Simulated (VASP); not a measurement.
Here is a VASP 6.6.1 calculation.

INCAR

```
SYSTEM = Cs
PREC = Accurate
ENCUT = 500
EDIFF = 1E-6
ISMEAR = 0
SIGMA = 0.1
LREAL = .FALSE.
LASPH = .TRUE.
NELM = 120
ALGO = Normal
ISIF = 2
LWAVE = .FALSE.
LCHARG = .TRUE.
GGA = PS
LELF = .TRUE.
LVHAR = .TRUE.
NBANDS = 10
GGA_COMPAT = .FALSE.
```

Contents of KPOINTS:

```
regular mesh
0
G
  12 12 12
  0 0 0
```

Contents of POSCAR:

```
Cs
1.0
    0.0000000000      2.9341186170      2.9341186170
    2.9341186170      0.0000000000      2.9341186170
    2.9341186170      2.9341186170      0.0000000000
Cs
1
Direct
    0.0000000000      0.0000000000      0.0000000000
```

Potentials or basis: VASP PAW PBE potentials, release 64 (Cs_sv).

Launch:

```sh
$ cat potpaw_PBE.64/Cs_sv/POTCAR > POTCAR
$ mpirun -np 1 vasp_std > vasp.out
```

What does it give for the pressure?

4.0 GPa.

Estimate the band gap on the k mesh.

zero (an odd number of electrons rules out a gap without spin polarisation).

Caveat: the cell stands under pressure; the PAW data sets were made with another functional, which shifts forces and pressure a little; spin-orbit coupling is left out, which moves the levels of the heavy elements.

Timing: the PBEsol single point behind this needed 12 s (wall time) on one MPI rank of Intel Xeon 8481C. The host was shared with other jobs, which can slow a run.
